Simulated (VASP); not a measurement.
# Hf4F in VASP: a series of runs, part 2 of 2

VASP 6.6.1.

### 3 Single point, PBE

INCAR reads:

```
PREC = Accurate
ENCUT = 640
EDIFF = 1E-6
ISMEAR = 0
SIGMA = 0.1
LREAL = False
LASPH = True
NELM = 300
ALGO = Normal
ISIF = 2
LWAVE = False
LCHARG = False
LDIPOL = True
IDIPOL = 3
DIPOL = 0.5 0.5 0.359
GGA = PE
NBANDS = 32
GGA_COMPAT = False
NELMDL = -8
AMIX = 0.1
BMIX = 1E-4
AMIX_MAG = 0.4
BMIX_MAG = 1E-4
KPAR = 4
```

KPOINTS reads:

```
Automatic mesh
0
Gamma
  9 9 1
```

POSCAR reads:

```
Hf4F
1.0
    3.2048170381      0.0000000000      0.0000000000
   -1.6024085190      2.7754529695      0.0000000000
    0.0000000000      0.0000000000     24.5281466259
Hf F
4 1
Direct
    0.6666666667      0.3333333333      0.1630779553
    0.3333333333      0.6666666667      0.2663815885
    0.6666666667      0.3333333333      0.3732987945
    0.3333333333      0.6666666667      0.4699966451
    1.0000000000      0.0000000000      0.5242200653
```

Potentials or basis: VASP PAW PBE potentials, release 64 (Hf_pv, F).

Run with:

```
$ cat potpaw_PBE.64/Hf_pv/POTCAR potpaw_PBE.64/F/POTCAR > POTCAR
$ mpirun -np 4 vasp_std > vasp.out
```

OUTCAR:

```text
PREC = Accurate
   ENCUT = 640
   EDIFF = 1E-6
   ISMEAR = 0
   LREAL = False
   LASPH = True
   NELM = 300
   ISIF = 2
   GGA = PE
   NELMDL = -8
   AMIX = 0.1
   AMIX_MAG = 0.4

 ion  position               nearest neighbor table
   1  0.667  0.333  0.163-   2 3.14   2 3.14   2 3.14
   2  0.333  0.667  0.266-   1 3.14   1 3.14   1 3.14   3 3.21   3 3.21   3 3.21
   3  0.667  0.333  0.373-   4 3.01   4 3.01   4 3.01   2 3.21   2 3.21   2 3.21
   4  0.333  0.667  0.470-   5 2.28   5 2.28   5 2.28   3 3.01   3 3.01   3 3.01
   5  0.000  0.000  0.524-   4 2.28   4 2.28   4 2.28

  LATTYP: Found a hexagonal cell.
 ALAT       =     3.2048170381
 C/A-ratio  =     7.6535247829

  Lattice vectors:

 A1 = (   3.2048170381,   0.0000000000,   0.0000000000)
 A2 = (  -1.6024085190,   2.7754529695,   0.0000000000)
 A3 = (   0.0000000000,   0.0000000000,  24.5281466259)

Analysis of symmetry for initial positions (statically):
=====================================================================
 Subroutine PRICEL returns:
 Original cell was already a primitive cell.

 Routine SETGRP: Setting up the symmetry group for a
 hexagonal supercell.

 Subroutine GETGRP returns: Found  6 space group operations
 (whereof  6 operations were pure point group operations)
 out of a pool of 24 trial point group operations.

The static configuration has the point symmetry C_3v.

Analysis of symmetry for dynamics (positions and initial velocities):
=====================================================================
 Subroutine PRICEL returns:
 Original cell was already a primitive cell.

 Routine SETGRP: Setting up the symmetry group for a
 hexagonal supercell.

 Subroutine GETGRP returns: Found  6 space group operations
 (whereof  6 operations were pure point group operations)
 out of a pool of 24 trial point group operations.

The dynamic configuration has the point symmetry C_3v.

 Subroutine INISYM returns: Found  6 space group operations
[... 115 lines left out ...]
   GGA     = PE    functional components
   LHFCALC =     F    Hartree Fock is set to
   AEXX    =    0.0000 exact exchange contribution
   IVDW    =     0    specifies the selected vdW correction
   LEPSILON=     F    determine dielectric tensor
   LRPA    =     F    only Hartree local field effects (RPA)
 non-spin polarized calculation
 Gauss-broadening in eV      SIGMA  =   0.10
  energy-cutoff  :      640.00
  volume of cell :      218.17
 maximum number of plane-waves:      8117
 NGX is ok and might be reduce to    28

 dipolmoment           0.000000      0.000000      0.362276 electrons x Angstroem

 number of electron      47.0000004 magnetization

 dipolmoment           0.000000      0.000000     -0.025666 electrons x Angstroem

 Free energy of the ion-electron system (eV)
  ---------------------------------------------------
  ext. energy  EPLUGINS =         0.00000000
  ---------------------------------------------------
  free energy    TOTEN  =       -44.87111698 eV

  energy without entropy =      -44.83769530  energy(sigma->0) =      -44.85440614

 E-fermi :   0.0037     XC(G=0):  -5.6553

 val. band max:        0.0014326883   @ k =   0.3333   0.1111   0.0000
 cond. band min:       0.0083673182   @ k =   0.1111  -0.0000   0.0000
 fundamental gap:      0.0069346299
 Fermi energy:         0.0036519662

 k-point     1 :       0.0000    0.0000    0.0000
  band No.  band energies     occupation
      1     -31.5691      2.00000
      2     -31.1216      2.00000
      3     -30.9364      2.00000
      4     -30.9364      2.00000
      5     -30.6217      2.00000
      6     -30.6217      2.00000
[... 409 lines left out ...]
     31       3.6542      0.00000
     32       3.9615      0.00000

------------------------ aborting loop because EDIFF is reached ----------------------------------------

 vacuum level on the upper side and lower side of the slab       (xc-potential included)        -0.331         0.129

  FORCE on cell =-STRESS in cart. coord.  units (eV):
  Direction    XX          YY          ZZ          XY          YZ          ZX
  --------------------------------------------------------------------------------------
  -------------------------------------------------------------------------------------
  Total       -1.1001753     -1.1001753     -1.2683167     -0.0000000      0.0000000      0.0000000
  in kB       -8.0792421     -8.0792421     -9.3140047     -0.0000000      0.0000000      0.0000000
  external PRESSURE =      -8.4908296 kB  Pullay stress =       0.0000000 kB

 VOLUME and BASIS-vectors are now :
 -----------------------------------------------------------------------------
  energy-cutoff  :      640.00
  volume of cell :      218.17
      direct lattice vectors                 reciprocal lattice vectors
     3.204817038  0.000000000  0.000000000     0.312030293  0.180150774  0.000000000
    -1.602408519  2.775452969  0.000000000     0.000000000  0.360301548  0.000000000
     0.000000000  0.000000000 24.528146626     0.000000000  0.000000000  0.040769489

 POSITION                                       TOTAL-FORCE (eV/Angst)
 -----------------------------------------------------------------------------------
      1.60241      0.92515      4.00000        -0.000000      0.000000      0.718368
     -0.00000      1.85030      6.53385        -0.000000      0.000000     -0.780619
      1.60241      0.92515      9.15633         0.000000     -0.000000     -0.118768
     -0.00000      1.85030     11.52815         0.000000      0.000000      0.182954
      0.00000      0.00000     12.85815         0.000000      0.000000     -0.001935
 -----------------------------------------------------------------------------------
    total drift:                               -0.000000     -0.000000     -0.001473

  FREE ENERGIE OF THE ION-ELECTRON SYSTEM (eV)
  ---------------------------------------------------
  free  energy   TOTEN  =       -44.8711169756 eV

  energy  without entropy=      -44.8376952997  energy(sigma->0) =      -44.85440614

 vacuum level on the upper side and lower side of the slab         3.791         4.269
```

OSZICAR:

```text
N       E                     dE             d eps       ncg     rms          rms(c)
DAV:   1     0.245545809440E+03    0.24555E+03   -0.27698E+04   960   0.146E+03
DAV:   2    -0.301283925042E+02   -0.27567E+03   -0.26595E+03   960   0.333E+02
DAV:   3    -0.478547741140E+02   -0.17726E+02   -0.17145E+02   984   0.633E+01
[... 13 lines left out ...]
DAV:  64    -0.448711327924E+02    0.32355E-04   -0.21570E-04   928   0.497E-02    0.202E-01
DAV:  65    -0.448711253767E+02    0.74157E-05   -0.15852E-05   936   0.209E-02    0.181E-01
DAV:  66    -0.448711202871E+02    0.50897E-05   -0.11179E-05   928   0.187E-02    0.150E-01
DAV:  67    -0.448711173678E+02    0.29193E-05   -0.62967E-06  1000   0.126E-02    0.960E-02
DAV:  68    -0.448711169756E+02    0.39222E-06   -0.13171E-06   600   0.552E-03
   1 F= -.44871117E+02 E0= -.44854406E+02  d E =-.334217E-01
```

Wall time 5 min (4 MPI ranks of Intel Xeon Platinum 8259CL at 2.50GHz (Skylake/Cascade Lake), shared host); peak memory 0.45 GiB.

Results:

| Property | Result |
| --- | --- |
| Free energy | -44.8711 eV |
| Largest force | 0.781 eV/Å |
| Band gap on the k mesh | zero (an odd number of electrons rules out a gap without spin polarisation) |

Forces on the atoms (eV/Å):
```
Hf   0.000  0.000  0.718
Hf   0.000  0.000 -0.781
Hf   0.000  0.000 -0.119
Hf   0.000  0.000  0.183
F    0.000  0.000 -0.002
```

Levels at points of the mesh, in eV from the Fermi level:
| k point | band 21 | band 22 | band 23 | band 24 | band 25 | band 26 |
| --- | --- | --- | --- | --- | --- | --- |
| (0.00, 0.00, 0.00) | -0.13 | 0.26 | 0.71 | 1.05 | 1.05 | 1.18 |

Caveat: spin-orbit coupling is left out, which moves the levels of the heavy elements.
